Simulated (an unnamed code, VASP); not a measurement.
## WS2 in VASP and in the unnamed code

```
W S
1.0
     3.18321    0.00000    0.00000
    -1.59160    2.75674    0.00000
     0.00000    0.00000   23.66876
W S
2 4
Direct
  0.33333 0.66667 0.63732
  0.66667 0.33333 0.36268
  0.33333 0.66667 0.29682
  0.66667 0.33333 0.57144
  0.33333 0.66667 0.42856
  0.66667 0.33333 0.70318
```

Alike in both runs: task single point; functional PBE; dispersion D3(BJ); k mesh 12 × 12 × 2; occupations gaussian, width 0.02 eV; no spin polarisation.

```csv
,VASP,unnamed code
version,VASP 6.6.1,unnamed code
potentials or method,"VASP PAW PBE potentials, release 64 (W_sv, S)","scalar-relativistic, plane waves, PAW"
plane-wave cutoff (eV),500,420
valence electrons in the cell,52,52
```

|  | VASP | unnamed code | unnamed code less VASP |
| --- | --- | --- | --- |
| gap on the k mesh at the Fermi level (eV) | 1.48 | 1.47 | -0.016 |
| least direct gap on the mesh (eV) | 1.77 | 1.77 | -0.003 |
| rms of the force components (eV/Å) | 0.098 | 0.096 | -0.0013 |

Atom by atom the forces differ by 0.001 eV/Å (rms over components).

Spin-orbit coupling is off throughout.

How long it took:

|  | VASP | unnamed code |
| --- | --- | --- |
| wall time | not given | 16 s |
| run on | 1 core | 1 thread |
| processor | virtual AMD Turin | Arm Neoverse V2 |
| launch command | `mpirun -np 1 vasp_std > vasp.out` | `dft run input.yaml --threads 1 --pin off --max-ram 2560MiB --backend cpu --events-out ev --progress --plain --runs-dir out` |

Each time is that of a single run on a host shared with other jobs, which can slow it. A run may also have computed things that aren't shown. The unnamed code was a development build.
